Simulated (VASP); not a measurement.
Here is a VASP 6.6.1 calculation.

File INCAR:

```
SYSTEM = Gd
  ALGO = Normal
  EDIFF = 1E-8
  ENCUT = 520
  GGA = PE
  ISIF = 2
  ISMEAR = -1
  ISPIN = 2
  LASPH = .True.
  LCHARG = .False.
  LEFG = .True.
  LMAXMIX = 6
  LORBIT = 11
  LREAL = .False.
  LWAVE = .False.
  MAGMOM = 7
  NBANDS = 19
  NELM = 150
  PREC = Accurate
  SIGMA = 0.05
```

Contents of KPOINTS:

```
k-points
0
Gamma
  13 13 13
  0 0 0
```

POSCAR

```
Gd
1.0
   -1.9820241991      1.9820241991      1.9820241991
    1.9820241991     -1.9820241991      1.9820241991
    1.9820241991      1.9820241991     -1.9820241991
Gd
1
Direct
    0.0000000000      0.0000000000      0.0000000000
```

Potentials or basis: VASP PAW PBE potentials, release 64 (Gd).

Command:

```sh
$ cat potpaw_PBE.64/Gd/POTCAR > POTCAR
$ mpirun -np 1 vasp_std > vasp.out
```

Estimate the site moments.

Gd +7.02 μB.

Estimate the pressure.

2.2 GPa.

Estimate the net moment.

7.64 μB per cell.

Caveat: without QUAD_EFG the Cq values of the log hold for a quadrupole moment of 1 mb, not for the nuclei. The state reached can hang on the start; a lower one may exist.

Time and hardware: the VASP run behind this took 4.7 min (wall time) on one MPI rank of AMD EPYC 7R43 (Zen 3). The host was shared with other jobs, which can slow a run.
